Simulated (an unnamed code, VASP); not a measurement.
# Two plane-wave programs on Si

```
CELL_PARAMETERS angstrom
5.46809 0.00000 0.00000
0.00000 5.46809 0.00000
0.00000 0.00000 5.46809
ATOMIC_POSITIONS crystal
Si 0.50000 0.50000 0.50000
Si 0.00000 0.00000 0.00000
Si 0.25000 0.00000 0.50000
Si 0.50000 0.25000 0.00000
Si 0.50000 0.75000 0.00000
Si 0.75000 0.00000 0.50000
Si 0.00000 0.50000 0.75000
Si 0.00000 0.50000 0.25000
```

Alike in both runs: task relaxation of cell and atoms; functional r2SCAN; k mesh 4 × 4 × 4; occupations gaussian, width 0.1 eV; no spin polarisation.

|  | VASP | unnamed code |
| --- | --- | --- |
| version | VASP 6.6.1 | unnamed code |
| potentials or method | VASP PAW PBE potentials, release 64 (Si) | scalar-relativistic, plane waves, PAW |
| plane-wave cutoff (eV) | 600 | 500 |
| valence electrons in the cell | 32 | 32 |

|  | VASP | unnamed code | unnamed code less VASP |
| --- | --- | --- | --- |
| gap on the k mesh at the Fermi level, each at its own relaxed structure (eV) | none | none | - |
| relaxed volume (Å³/atom) | 14.20 | 14.22 | +0.020 |
| relaxed length of the cell vector where the two differ most in proportion (Å) | 4.843 | 4.846 | +0.0023 |

VASP's potentials were made for PBE, not for r2SCAN. A gap of «none» marks a metal or a gap that the smearing closes.

Noted on VASP's run: the volume moved by over 15 %.
